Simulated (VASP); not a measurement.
A run of VASP 6.6.1:

INCAR

```
PREC = Accurate ; ENCUT = 520
EDIFF = 1E-7 ; ISMEAR = 1
SIGMA = 0.1 ; LREAL = Auto
LASPH = T ; NELM = 60
ALGO = Normal ; ISIF = 2
LWAVE = F ; LCHARG = T
GGA = PE ; LELF = T
LVHAR = T ; NBANDS = 137
LUSENCCL = F
```

KPOINTS

```
regular mesh
0
Gamma
  2 2 2
```

The input POSCAR:

```
Al64O
1.0
    0.0000000000      8.0778592000      8.0778592000
    8.0778592000      0.0000000000      8.0778592000
    8.0778592000      8.0778592000      0.0000000000
Al O
64 1
Direct
    0.0010761515     -0.0016323632     -0.0000746485
    0.0006040586      0.0003083119      0.2492518686
    0.0000877089      0.0021741528      0.4985197687
    0.0006057917      0.0003076929      0.7491210666
   -0.0009972939      0.2484530802      0.0010117780
    0.0001024405      0.2495831445      0.2510933219
    0.0000810858      0.2495845681      0.4985266393
   -0.0010048454      0.2484480046      0.7508304923
   -0.0010281189      0.5019139229      0.0010266334
    0.0005978069      0.5001758387      0.2492660432
   -0.0010393224      0.5019160894      0.4973963275
   -0.0150483559      0.5054985979      0.7544316321
    0.0010724995      0.7509903738     -0.0000775577
    0.0010811652      0.7509833175      0.2473122458
   -0.0010250860      0.7520901701      0.4973928612
   -0.0010091164      0.7520838566      0.7508273355
    0.2510867607     -0.0030688205      0.0017471832
    0.2506902448      0.0003190821      0.2492599153
    0.2506950109      0.0003145635      0.4990276384
    0.2510828612     -0.0030791574      0.7495211107
    0.2524041271      0.2484558037      0.0010067024
    0.2506860357      0.2500811725      0.2492747707
    0.2524100073      0.2484431147      0.4974293808
    0.2560645647      0.2344205876      0.7543916462
    0.2510824279      0.5005750162      0.0017692188
    0.2510626825      0.5005733450      0.2459024044
    0.2560083617      0.5054961220      0.4833881606
    0.2559925778      0.5054731580      0.7544308274
    0.2521673688      0.7497458609     -0.0013085769
    0.2510595877      0.7528441446      0.2458786358
    0.2524010941      0.7520742006      0.4974100687
    0.2510825517      0.7528261324      0.7495156019
    0.5014874486     -0.0016332298     -0.0000726678
    0.4997858220      0.0005391899      0.2494772996
    0.5014888722     -0.0016174459      0.4995074066
    0.5033563224     -0.0030868946      0.7495056982
    0.5014836728      0.2505535749     -0.0000633212
    0.5014864582      0.2505538844      0.2473201068
    0.5026073616      0.2484493045      0.4974121733
    0.5025998720      0.2484538230      0.7508202173
    0.5002634857      0.5016460302     -0.0012978686
    0.5033415289      0.5005618320      0.2458870538
    0.5025959725      0.5019180701      0.4973932326
    0.5033301397      0.5005817630      0.7495030366
    0.5002509823      0.7497402282     -0.0012864795
    0.5014938859      0.7509941495      0.2473092128
    0.5015005708      0.7510133378      0.4994711965
    0.5002604527      0.7497435088      0.7505949720
    0.7510328355      0.0005344857     -0.0017787510
    0.7510324641      0.0005336191      0.2494846035
    0.7508509804      0.0002974179      0.4990139590
    0.7508397151      0.0003063312      0.7491287419
    0.7488705052      0.2505722680     -0.0000794146
    0.7508421910      0.2500800583      0.2492496403
    0.7526603088      0.2495867965      0.4985161167
    0.7508338967      0.2500895906      0.7491177242
    0.7474485319      0.5005702501      0.0017695282
    0.7508332158      0.5001968838      0.2492552730
    0.7508327206      0.5001932938      0.4990157541
    0.7474348525      0.5005791015      0.7495121356
    0.7488734144      0.7509780562     -0.0000805907
    0.7510489289      0.7492969796      0.2494686340
    0.7488789852      0.7509853601      0.4995137821
    0.7474554644      0.7528268133      0.7495125689
    0.1882311838      0.4377107737      0.6866523497
```

Potentials or basis: VASP PAW PBE potentials, release 64 (Al, O).

Run with:

```console
$ cat potpaw_PBE.64/Al/POTCAR potpaw_PBE.64/O/POTCAR > POTCAR
$ mpirun -np 1 vasp_std > vasp.out
```

Hardware: 1 × NVIDIA H100 80GB with 1 thread of AMD EPYC 7R13 Processor (Zen 3), on a shared host.

Question: Estimate the wall time of this run.

Answer: Wall time 9.3 min on 1 × NVIDIA H100 80GB with 1 thread of AMD EPYC 7R13 Processor (Zen 3), on a shared host, peak memory 2.3 GiB. Counts: scf iterations 35, k points 8.
